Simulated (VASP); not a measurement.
Set up this calculation in VASP 6.6.1, as the native input.

* Task: single point
* Functional: PBE
* Potentials or basis: VASP PAW PBE potentials, release 64 (In_d, Sb)
* Cutoff: 520 eV
* k mesh: 9 × 8 × 15
* Occupations: fermi-dirac, width 0.05 eV
* Spin: no spin polarisation
* Dipole correction: no
* Further INCAR settings: ALGO = Normal; EDIFF = 1e-06; NBANDS = 26

The structure of InSb lies in POSCAR:

```
InSb
1.0
    5.3570000000      0.0000000000      0.0000000000
    0.0000000000      5.7120000000      0.0000000000
    0.0000000000      0.0000000000      3.1242600000
In Sb
2 2
Direct
    0.0000000000      0.0000000000      0.1424338800
    0.5000000000      0.5000000000     -0.1424338800
    0.5000000000      0.0000000000      0.6971465129
    0.0000000000      0.5000000000      0.3028534871
```

This cell differs from its parent crystal: z stretched by +2 %, then relaxed in part.

These files were run (other wordings do the same):

INCAR

```
SYSTEM = InSb
PREC = Accurate
ENCUT = 520
EDIFF = 1E-6
ISMEAR = -1
SIGMA = 0.05
LREAL = .FALSE.
LASPH = .TRUE.
NELM = 100
ALGO = Normal
ISIF = 2
LWAVE = .FALSE.
LCHARG = .FALSE.
GGA = PE
NBANDS = 26
```

KPOINTS

```
regular mesh
0
G
  9 8 15
  0 0 0
```

Potentials or basis: VASP PAW PBE potentials, release 64 (In_d, Sb).

Launch:

```sh
$ cat potpaw_PBE.64/In_d/POTCAR potpaw_PBE.64/Sb/POTCAR > POTCAR
$ mpirun -np 1 vasp_std > vasp.out
```

Results of the run:

The pressure is 11.4 GPa. The largest force is 0.005 eV/Å. The band gap on the k mesh is zero (bands 18 and 19 overlap by 3.86 eV).

Caveat: the cell differs from its parent crystal (z stretched by +2 %, then relaxed in part); the cell stands under pressure; spin-orbit coupling is left out, which moves the levels of the heavy elements.

It took 2.8 min on 1 thread of AMD EPYC 9R45 96-Core Processor (Zen 5), with other jobs on the host, peak memory 0.49 GiB.
